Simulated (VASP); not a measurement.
Wanted: the native input for a VASP 6.6.1 run.

* Task: single point
* Functional: HSE06
* Potentials or basis: VASP PAW PBE potentials, release 64 (Mo_sv)
* Cutoff: 520 eV
* k mesh: 7 × 7 × 4
* Occupations: fermi-dirac, width 0.1 eV
* Spin: no spin polarisation
* Dipole correction: no
* Grid for exact exchange (PRECFOCK): Normal
* Further INCAR settings: ALGO = Normal; EDIFF = 1e-06; NBANDS = 21
* Share of exact exchange: 0.25
* Screening parameter: 0.2079 1/Å

The system is Mo.

```
Mo
1.0
     2.75978    0.00000    0.00000
    -1.37989    2.39004    0.00000
     0.00000    0.00000    4.88645
Mo
2
Direct
  0.33333 0.66667 0.25000
  0.66667 0.33333 0.75000
```

This isn't the form of Mo at room conditions, which is bcc.

The input as run:

POSCAR

```
Mo
1.0
    2.7597763899      0.0000000000      0.0000000000
   -1.3798881949      2.3900364624      0.0000000000
    0.0000000000      0.0000000000      4.8864518802
Mo
2
Direct
    0.3333333333      0.6666666667      0.2500000000
    0.6666666667      0.3333333333      0.7500000000
```

INCAR.step1

```
SYSTEM = Mo
PREC     = Accurate       ! precision mode
ENCUT    = 520            ! plane-wave cutoff, eV
EDIFF    = 1E-5           ! SCF threshold, eV
ISMEAR   = -1             ! smearing method
SIGMA    = 0.1            ! smearing width, eV
LREAL    = .False.        ! projectors in reciprocal space
LASPH    = .True.         ! aspherical terms in the spheres
NELM     = 100            ! most SCF steps
ALGO     = Normal         ! electronic algorithm
ISIF     = 2              ! what is computed and relaxed
LWAVE    = .True.         ! write WAVECAR
LCHARG   = .False.        ! write CHGCAR
GGA      = PE             ! functional
NBANDS   = 21             ! bands
KPAR     = 2
```

INCAR.step2

```
SYSTEM = Mo
PREC     = Accurate       ! precision mode
ENCUT    = 520            ! plane-wave cutoff, eV
EDIFF    = 1E-6           ! SCF threshold, eV
ISMEAR   = -1             ! smearing method
SIGMA    = 0.1            ! smearing width, eV
LREAL    = .False.        ! projectors in reciprocal space
LASPH    = .True.         ! aspherical terms in the spheres
NELM     = 100            ! most SCF steps
ALGO     = Normal         ! electronic algorithm
ISIF     = 2              ! what is computed and relaxed
LWAVE    = .False.        ! write WAVECAR
LCHARG   = .False.        ! write CHGCAR
GGA      = PE             ! functional
LHFCALC  = .True.         ! exact exchange
HFSCREEN = 0.2079         ! screening, 1/A
PRECFOCK = Normal       
ISTART   = 1            
NBANDS   = 21             ! bands
KPAR     = 2
```

KPOINTS

```
Automatic mesh
0
Gamma
  7 7 4
  0 0 0
```

Potentials or basis: VASP PAW PBE potentials, release 64 (Mo_sv).

Run with:

```sh
$ cat potpaw_PBE.64/Mo_sv/POTCAR > POTCAR
$ cp INCAR.step1 INCAR
$ mpirun -np 2 vasp_std > vasp.out
$ cp INCAR.step2 INCAR
$ mpirun -np 2 vasp_std > vasp.out
```

Results of the run:

```
Pressure               : -4.8 GPa
Band gap on the k mesh : zero (bands 14 and 15 overlap by 2.14 eV)
```

Caveat: the k points lie up to 0.38 Å⁻¹ apart, too coarse for converged energies and pressures of a metal; the PAW data sets were made with another functional, which shifts forces and pressure a little.

It took 46 min on 2 MPI ranks on Intel(R) Xeon(R) Platinum 8259CL CPU @ 2.50GHz (Skylake/Cascade Lake) (shared host), peak memory 0.26 GiB a rank.
